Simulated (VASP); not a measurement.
# MgS (F-43m) in VASP: single point with PBEsol

Aim: the single point of MgS with PBEsol.

Everything below comes from runs of VASP 6.6.1. Logs are shortened: lines on timing, memory, paths and dates and some standing lists are left out, and cuts for length are marked.

## (1) The cell of the first run

The structure is cubic, space group F-43m (No. 216). Conventional cell: a = 5.652 Å, b = 5.652 Å, c = 5.652 Å, α = 90.00°, β = 90.00°, γ = 90.00°. Within 3.2 Å of Mg (site symmetry -43m) lie 4 S at 2.45 Å. S (site symmetry -43m) has 4 Mg at 2.45 Å within 3.2 Å.

## (2) Single point, PBEsol

INCAR reads:

```
SYSTEM = MgS
PREC = Accurate ; ENCUT = 600
EDIFF = 1E-6 ; ISMEAR = 0
SIGMA = 0.02 ; LREAL = .FALSE.
LASPH = .TRUE. ; NELM = 120
ALGO = Normal ; ISIF = 2
LWAVE = .FALSE. ; LCHARG = .FALSE.
GGA = PS ; NBANDS = 16
GGA_COMPAT = .FALSE.
```

KPOINTS reads:

```
Automatic mesh
0
G
  6 4 6
  0 0 0
```

POSCAR reads:

```
MgS
1.0
    3.9962471677      0.0000000000      0.0000000000
    0.0000000000      5.6515469316      0.0000000000
    0.0000000000      0.0000000000      3.9962471677
Mg S
2 2
Direct
    0.0000000000      0.0000000000      0.0000000000
    0.5000000000      0.5000000000      0.5000000000
    0.5000000000      0.2500000000      0.0000000000
    0.0000000000      0.7500000000      0.5000000000
```

Potentials or basis: VASP PAW PBE potentials, release 64 (Mg, S).

The run is started by

```bash
$ cat potpaw_PBE.64/Mg/POTCAR potpaw_PBE.64/S/POTCAR > POTCAR
$ mpirun -np 1 vasp_std > vasp.out
```

OUTCAR:

```text
SYSTEM = MgS
   PREC = Accurate
   ENCUT = 600
   EDIFF = 1E-6
   ISMEAR = 0
   LREAL = .FALSE.
   LASPH = .TRUE.
   NELM = 120
   ISIF = 2
   GGA = PS

 ion  position               nearest neighbor table
   1  0.000  0.000  0.000-   3 2.45   4 2.45   4 2.45   3 2.45
   2  0.500  0.500  0.500-   3 2.45   4 2.45   3 2.45   4 2.45
   3  0.500  0.250  0.000-   1 2.45   2 2.45   2 2.45   1 2.45
   4  0.000  0.750  0.500-   1 2.45   2 2.45   1 2.45   2 2.45

  LATTYP: Found a simple tetragonal cell.
 ALAT       =     3.9962471677
 C/A-ratio  =     1.4142135595

  Lattice vectors:

 A1 = (  -3.9962471677,   0.0000000000,   0.0000000000)
 A2 = (   0.0000000000,   0.0000000000,   3.9962471677)
 A3 = (   0.0000000000,   5.6515469316,   0.0000000000)

Analysis of symmetry for initial positions (statically):
=====================================================================
 Subroutine PRICEL returns following result:

  LATTYP: Found a face centered cubic cell.
 ALAT       =     5.6515469374

  Lattice vectors:

 A1 = (  -1.9981235838,   2.8257734658,   1.9981235838)
 A2 = (   0.0000000000,   0.0000000000,   3.9962471677)
 A3 = (   1.9981235839,   2.8257734658,   1.9981235839)

   2 primitive cells build up your supercell.

 Routine SETGRP: Setting up the symmetry group for a
 simple tetragonal supercell.

 Subroutine GETGRP returns: Found  8 space group operations
 (whereof  8 operations were pure point group operations)
 out of a pool of 16 trial point group operations.

The static configuration has the point symmetry D_2d.

Analysis of symmetry for dynamics (positions and initial velocities):
=====================================================================
 Subroutine PRICEL returns following result:

  LATTYP: Found a face centered cubic cell.
 ALAT       =     5.6515469374

  Lattice vectors:

 A1 = (  -1.9981235838,   2.8257734658,   1.9981235838)
 A2 = (   0.0000000000,   0.0000000000,   3.9962471677)
 A3 = (   1.9981235839,   2.8257734658,   1.9981235839)

   2 primitive cells build up your supercell.

 Routine SETGRP: Setting up the symmetry group for a
 simple tetragonal supercell.

 Subroutine GETGRP returns: Found  8 space group operations
 (whereof  8 operations were pure point group operations)
 out of a pool of 16 trial point group operations.

The dynamic configuration has the point symmetry D_2d.

 Subroutine INISYM returns: Found  8 space group operations
 (whereof  8 operations are pure point group operations),
 and found     2 'primitive' translations

----------------------------------------------------------------------------------------

                                     Primitive cell

  volume of cell :      45.1276

  direct lattice vectors                    reciprocal lattice vectors
    -1.998123584  2.825773466  1.998123584    -0.250234772  0.176942705  0.000000000
     0.000000000  0.000000000  3.996247168    -0.000000000 -0.176942705  0.250234772
     1.998123584  2.825773466  1.998123584     0.250234772  0.176942705 -0.000000000

  length of vectors
     3.996247164  3.996247168  3.996247164     0.306473754  0.306473754  0.306473754

  position of ions in fractional coordinates (direct lattice)
     0.000000000  0.000000000  0.000000000
     0.750000000  0.750000000  0.750000000

  ion indices of the primitive-cell ions
   primitive index   ion index
                 1           1
                 2           3

----------------------------------------------------------------------------------------

 KPOINTS: Automatic mesh

Automatic generation of k-mesh.
 Grid dimensions read from file:
 generate k-points for:    6    4    6

 Generating k-lattice:

  Cartesian coordinates                     Fractional coordinates (reciprocal lattice)
     0.041705795  0.000000000  0.000000000     0.166666667  0.000000000  0.000000000
     0.000000000  0.044235676  0.000000000     0.000000000  0.250000000  0.000000000
     0.000000000  0.000000000  0.041705795     0.000000000  0.000000000  0.166666667

  Length of vectors
     0.041705795  0.044235676  0.041705795

  Shift w.r.t. Gamma in fractional coordinates (k-lattice)
     0.000000000  0.000000000  0.000000000

 Subroutine IBZKPT returns following result:
 ===========================================

 Found     30 irreducible k-points:

 Following reciprocal coordinates:
            Coordinates               Weight
  0.000000  0.000000  0.000000      1.000000
  0.166667  0.000000  0.000000      4.000000
  0.333333  0.000000  0.000000      4.000000
  0.500000  0.000000  0.000000      2.000000
  0.000000  0.250000  0.000000      2.000000
  0.166667  0.250000  0.000000      8.000000
[... 16 lines left out ...]
  0.500000  0.000000  0.333333      4.000000
  0.333333  0.250000  0.333333      8.000000
 [... further k-points ...]
   k-points           NKPTS =     30   k-points in BZ     NKDIM =     30   number of bands    NBANDS=     16
   number of dos      NEDOS =    301   number of ions     NIONS =      4
   total plane-waves  NPLWV =  49152
   dimension x,y,z NGX =    32 NGY =   48 NGZ =   32
   dimension x,y,z NGXF=    64 NGYF=   96 NGZF=   64
   ions per type =               2   2
   NGX,Y,Z   is equivalent  to a cutoff of  13.31, 14.12, 13.31 a.u.
   NGXF,Y,Z  is equivalent  to a cutoff of  26.62, 28.24, 26.62 a.u.
 SYSTEM =  MgS
   PREC   = accura    normal or accurate (medium, high low for compatibility)
   ISTART =      0    job   : 0-new  1-cont  2-samecut
   ICHARG =      2    charge: 1-file 2-atom 10-const
   ISPIN  =      1    spin polarized calculation?
   LNONCOLLINEAR =      F non collinear calculations
   LSORBIT =      F    spin-orbit coupling
   LASPH  =      T    aspherical Exc in radial PAW
   ENCUT  =  600.0 eV  44.10 Ry    6.64 a.u.   7.98 11.29  7.98*2*pi/ulx,y,z
   NELM   =    120;   NELMIN=  2; NELMDL= -5     # of ELM steps
   EDIFF  = 0.1E-05   stopping-criterion for ELM
   LREAL  =      F    real-space projection
   EDIFFG = 0.1E-04   stopping-criterion for IOM
   NSW    =      0    number of steps for IOM
   IBRION =     -1    ionic relax: 0-MD 1-quasi-New 2-CG
   NFREE  =      0    steps in history (QN), initial steepest desc. (CG)
   ISIF   =      2    stress and relaxation
   ISYM   =      2    0-nonsym 1-usesym 2-fastsym
   POTIM  = 0.5000    time-step for ionic-motion
   TEBEG  =    0.0;   TEEND  =   0.0 temperature during run
   PSTRESS=    0.0 pullay stress
   NELECT =      16.0000    total number of electrons
   NUPDOWN=      -1.0000    fix difference up-down
   EMIN   =  10.00;   EMAX   =-10.00  energy-range for DOS
   EFERMI =   0.00;   METHOD = LEGACY
   ISMEAR =     0;   SIGMA  =   0.02  broadening in eV -4-tet -1-fermi 0-gaus
   EFERMI_NEDOS =   21; number of points for ismear=-14 and -15
   IALGO  =     38    algorithm
   IMIX   =      4    mixing-type and parameters
     AMIX     =   0.40;   BMIX     =  1.00
     AMIX_MAG =   1.60;   BMIX_MAG =  1.00
  volume/ion in A,a.u.               =      22.56       152.27
  Fermi-wavevector in a.u.,A,eV,Ry     =   0.919653  1.737893 11.507294  0.845762
  Thomas-Fermi vector in A             =   2.044871
   LORBIT       =      0    0 simple, 1 ext, 2 COOP (PROOUT), +10 PAW based schemes
   GGA     = PS    functional components
   LHFCALC =     F    Hartree Fock is set to
   AEXX    =    0.0000 exact exchange contribution
   IVDW    =     0    specifies the selected vdW correction
   LEPSILON=     F    determine dielectric tensor
   LRPA    =     F    only Hartree local field effects (RPA)
 non-spin polarized calculation
 Gauss-broadening in eV      SIGMA  =   0.02
  energy-cutoff  :      600.00
  volume of cell :       90.26
 maximum number of plane-waves:      3080
 NGX is ok and might be reduce to    32

 number of electron      16.0000001 magnetization

 Free energy of the ion-electron system (eV)
  ---------------------------------------------------
  ext. energy  EPLUGINS =         0.00000000
  ---------------------------------------------------
  free energy    TOTEN  =       -17.83575875 eV

  energy without entropy =      -17.83575875  energy(sigma->0) =      -17.83575875

 E-fermi :   1.1603     XC(G=0):  -8.5978

 val. band max:        1.0353312816   @ k =   0.0000   0.0000   0.0000
 cond. band min:       4.3581502672   @ k =   0.0000   0.0000   0.0000
 fundamental gap:      3.3228189855
 Fermi energy:         1.1603178157

 k-point     1 :       0.0000    0.0000    0.0000
  band No.  band energies     occupation
      1     -10.2520      2.00000
      2      -9.3239      2.00000
      3      -1.8321      2.00000
      4      -0.0200      2.00000
      5      -0.0200      2.00000
      6       1.0353      2.00000
[... 8 lines left out ...]
     15      11.8304      0.00000
     16      11.8305      0.00000

 k-point     2 :       0.1667    0.0000    0.0000
  band No.  band energies     occupation
      1     -10.1461      2.00000
      2      -9.3239      2.00000
      3      -1.6692      2.00000
      4      -0.5272      2.00000
      5       0.0840      2.00000
      6       0.2847      2.00000
[... 8 lines left out ...]
     15      10.9272      0.00000
     16      11.2360      0.00000

 k-point     3 :       0.3333    0.0000    0.0000
  band No.  band energies     occupation
      1      -9.8748      2.00000
      2      -9.3766      2.00000
      3      -1.4149      2.00000
      4      -1.0074      2.00000
      5      -0.8222      2.00000
      6       0.3303      2.00000
[... 8 lines left out ...]
     15       9.9122      0.00000
     16      10.2335      0.00000

 k-point     4 :       0.5000    0.0000    0.0000
  band No.  band energies     occupation
      1      -9.5693      2.00000
      2      -9.5693      2.00000
      3      -1.4441      2.00000
      4      -1.4441      2.00000
      5      -0.3959      2.00000
      6      -0.3959      2.00000
[... 8 lines left out ...]
     15       9.6778      0.00000
     16       9.6778      0.00000

 k-point     5 :       0.0000    0.2500    0.0000
  band No.  band energies     occupation
      1     -10.1325      2.00000
      2      -9.4796      2.00000
      3      -1.5418      2.00000
      4       0.1103      2.00000
      5       0.1103      2.00000
      6       0.3320      2.00000
[... 8 lines left out ...]
     15      10.3546      0.00000
     16      10.8838      0.00000

 k-point     6 :       0.1667    0.2500    0.0000
  band No.  band energies     occupation
      1     -10.0372      2.00000
      2      -9.4574      2.00000
      3      -1.5657      2.00000
      4      -0.3481      2.00000
      5      -0.2059      2.00000
      6       0.2031      2.00000
[... 8 lines left out ...]
     15       9.8593      0.00000
     16      10.8426      0.00000
[... 267 lines left out ...]
 k-point    21 :       0.5000    0.5000    0.1667
  band No.  band energies     occupation
      1      -9.4942      2.00000
      2      -9.4942      2.00000
      3      -2.0006      2.00000
      4      -2.0006      2.00000
      5       0.1557      2.00000
      6       0.1557      2.00000
[... 8 lines left out ...]
     15       9.9194      0.00000
     16       9.9194      0.00000

 k-point    22 :       0.3333    0.0000    0.3333
  band No.  band energies     occupation
      1      -9.5847      2.00000
      2      -9.3169      2.00000
      3      -1.5177      2.00000
      4      -1.3263      2.00000
      5      -0.5611      2.00000
      6      -0.2615      2.00000
[... 8 lines left out ...]
     15      10.3771      0.00000
     16      11.4502      0.00000

 k-point    23 :       0.5000    0.0000    0.3333
  band No.  band energies     occupation
      1      -9.3886      2.00000
      2      -9.3886      2.00000
      3      -1.6539      2.00000
      4      -1.6539      2.00000
      5      -0.1218      2.00000
      6      -0.1218      2.00000
[... 8 lines left out ...]
     15      12.1134      0.00000
     16      12.1134      0.00000

 k-point    24 :       0.3333    0.2500    0.3333
  band No.  band energies     occupation
      1      -9.5412      2.00000
      2      -9.3512      2.00000
      3      -1.4174      2.00000
      4      -1.4141      2.00000
      5      -1.0026      2.00000
      6      -0.1108      2.00000
[... 8 lines left out ...]
     15      10.6451      0.00000
     16      11.0753      0.00000

 [... further k-points ...]
[... 5 lines left out ...]
  --------------------------------------------------------------------------------------
  -------------------------------------------------------------------------------------
  Total       -0.0316776     -0.0360676     -0.0316776      0.0000000      0.0000000      0.0000000
  in kB       -0.5623296     -0.6402600     -0.5623296      0.0000000      0.0000000      0.0000000
  external PRESSURE =      -0.5883064 kB  Pullay stress =       0.0000000 kB

 VOLUME and BASIS-vectors are now :
 -----------------------------------------------------------------------------
  energy-cutoff  :      600.00
  volume of cell :       90.26
      direct lattice vectors                 reciprocal lattice vectors
     3.996247168  0.000000000  0.000000000     0.250234772  0.000000000  0.000000000
     0.000000000  5.651546932  0.000000000     0.000000000  0.176942705  0.000000000
     0.000000000  0.000000000  3.996247168     0.000000000  0.000000000  0.250234772

 POSITION                                       TOTAL-FORCE (eV/Angst)
 -----------------------------------------------------------------------------------
      0.00000      0.00000      0.00000        -0.000000     -0.000000      0.000000
      1.99812      2.82577      1.99812        -0.000000     -0.000000     -0.000000
      1.99812      1.41289      0.00000        -0.000000      0.000000      0.000000
      0.00000      4.23866      1.99812         0.000000      0.000000     -0.000000
 -----------------------------------------------------------------------------------
    total drift:                                0.000000      0.000000      0.000000

  FREE ENERGIE OF THE ION-ELECTRON SYSTEM (eV)
  ---------------------------------------------------
  free  energy   TOTEN  =       -17.8357587547 eV

  energy  without entropy=      -17.8357587547  energy(sigma->0) =      -17.83575875
```

Run time: 38 s. Hardware: 1 thread of Intel Xeon 8481C, shared host; peak memory 0.23 GiB.

Results:

* Free energy: -17.8358 eV
* Pressure: -0.1 GPa
* Band gap on the k mesh: 3.32 eV

Levels at points of the mesh, in eV from the valence-band top:
| k point | band 5 | band 6 | band 7 | band 8 | band 9 | band 10 | band 11 | band 12 |
| --- | --- | --- | --- | --- | --- | --- | --- | --- |
| (0.00, 0.00, 0.00) | -1.06 | 0.00 | 0.00 | 0.00 | 3.32 | 3.71 | 5.55 | 7.89 |
| (0.50, 0.00, 0.00) | -1.43 | -1.43 | -0.35 | -0.35 | 6.28 | 6.28 | 6.71 | 6.71 |
| (0.00, 0.50, 0.00) | -0.58 | -0.58 | -0.58 | -0.58 | 5.03 | 5.03 | 6.45 | 6.45 |
| (0.50, 0.50, 0.00) | -0.33 | -0.33 | -0.33 | -0.33 | 5.01 | 5.01 | 7.55 | 7.55 |
| (0.50, 0.00, 0.50) | -1.06 | -1.06 | -1.06 | -1.06 | 3.71 | 3.71 | 5.55 | 5.55 |
| (0.50, 0.50, 0.50) | -1.89 | -1.89 | -1.37 | -1.37 | 5.39 | 5.39 | 7.92 | 7.92 |

Caveat: the PAW data sets were made with another functional, which shifts forces and pressure a little.
